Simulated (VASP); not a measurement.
Wanted: the native input for a VASP 6.6.1 run.

| Quantity | Value |
| --- | --- |
| Task | single point |
| Functional | PBE |
| Potentials or basis | VASP PAW PBE potentials, release 64 (Mg, Sn_d, O) |
| Cutoff | 520 eV |
| k mesh | 4 × 4 × 2 |
| Occupations | gaussian, width 0.1 eV |
| Spin | no spin polarisation |
| Dipole correction | no |
| Further INCAR settings | ALGO = Normal; EDIFF = 1e-06; NBANDS = 38 |

The structure of MgSnO2 lies in POSCAR:

```
MgSnO2
1.0
    0.0000000000      3.9001190015      0.0000000000
    0.0000000000      0.0000000000      5.2764867646
    7.8002380030      0.0000000000      0.0000000000
Mg Sn O
2 2 4
Direct
    0.5000000000      0.9009202067      0.2500000000
    0.5000000000      0.9009202067      0.7500000000
    0.0000000000      0.1980195197      0.0000000000
    0.0000000000      0.1980195197      0.5000000000
    0.5000000000      0.9905301368      0.0000000000
    0.5000000000      0.9905301368      0.5000000000
    0.0000000000      0.9905301368      0.2500000000
    0.0000000000      0.9905301368      0.7500000000
```

One way to write it, as run:

INCAR

```
  PREC = Accurate
  ENCUT = 520
  EDIFF = 1E-6
  ISMEAR = 0
  SIGMA = 0.1
  LREAL = False
  LASPH = True
  NELM = 60
  ALGO = Normal
  ISIF = 2
  LWAVE = False
  LCHARG = False
  GGA = PE
  NBANDS = 38
```

KPOINTS

```
Automatic mesh
0
Gamma
  4 4 2
```

Potentials or basis: VASP PAW PBE potentials, release 64 (Mg, Sn_d, O).

The run is started by

```bash
$ cat potpaw_PBE.64/Mg/POTCAR potpaw_PBE.64/Sn_d/POTCAR potpaw_PBE.64/O/POTCAR > POTCAR
$ mpirun -np 1 vasp_std > vasp.out
```

It gave:

```
Pressure               : 0.0 GPa
Largest force          : 0.060 eV/Å
Band gap on the k mesh : 1.68 eV
```

Caveat: spin-orbit coupling is left out, which moves the levels of the heavy elements.

Run time: 3.6 min on 1 thread of Intel Xeon 8259CL, on a shared host, peak memory 0.31 GiB.
